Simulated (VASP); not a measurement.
Y2F:

```xyz
12
Lattice="5.4400 0.0000 0.0000 0.0000 6.9300 0.0000 0.0000 0.0000 5.9800" Properties=species:S:1:pos:R:3 pbc="T T T"
Y     1.3600    2.5987    3.4684
Y     4.0800    2.5987    5.5016
Y     4.0800    4.3312    2.5116
Y     1.3600    4.3312    0.4784
Y     4.0800    0.8662    2.5116
Y     1.3600    0.8662    0.4784
Y     4.0800    6.0637    5.5016
Y     1.3600    6.0637    3.4684
F     0.0000    2.5987    1.4950
F     0.0000    4.3312    4.4850
F     2.7200    0.8662    4.4850
F     2.7200    6.0637    1.4950
```

| Property | Result |
| --- | --- |
| Program | VASP 6.6.1 |
| Task | relaxation of cell and atoms |
| Functional | PBE |
| Potentials or basis | VASP PAW PBE potentials, release 64 (Y_sv, F) |
| Cutoff | 600 eV |
| k mesh | 3 × 3 × 3 |
| Occupations | gaussian, width 0.2 eV |
| Spin | no spin polarisation |

At the start: pressure 13.7 GPa; volume 18.79 Å³/atom.

Question: How do energy, volume and symmetry change on relaxing?

Answer: Over 5 steps the energy falls by 135.1 meV/atom and the volume is 22.32 Å³/atom (+18.8 %); space group Pbcn (No. 60, to 0.1 Å) before and after.

Step by step:
| step | energy change (eV) | largest force (eV/Å) | pressure (GPa) | volume (Å³) |
| --- | --- | --- | --- | --- |
| 1 | 0.0000 | 0.2948 | 13.71 | 225.44 |
| 2 | -1.4822 | 0.0625 | -2.81 | 282.01 |
| 3 | -1.6122 | 0.0891 | 0.02 | 267.23 |
| 4 | -1.6122 | 0.0870 | -0.17 | 268.12 |
| 5 | -1.6209 | 0.0690 | -0.14 | 267.86 |

Final structure:
```
Y F
1.0
     5.67724    0.00000    0.00000
     0.00000    7.40211    0.00000
     0.00000    0.00000    6.37413
Y F
8 4
Direct
  0.25239 0.37402 0.58042
  0.74761 0.37402 0.91958
  0.74761 0.62598 0.41958
  0.25239 0.62598 0.08042
  0.75239 0.12598 0.41958
  0.24761 0.12598 0.08042
  0.75239 0.87402 0.91958
  0.24761 0.87402 0.58042
  0.00000 0.37420 0.25000
  0.00000 0.62580 0.75000
  0.50000 0.12580 0.75000
  0.50000 0.87420 0.25000
```

Caveat: the k points lie up to 0.37 Å⁻¹ apart in the final cell; the volume moved by over 15 % at a fixed basis, so the end points are rough; the relaxation stopped at a loose force limit of 0.08 eV/Å, so its end isn't a converged minimum.

The PBE cell relaxation behind this (12 atoms in its input) needed 23 min of wall time on one MPI rank of virtual AMD Turin. Launch command: `mpirun -np 1 vasp_std > vasp.out`. The host was shared, so the time is rough.
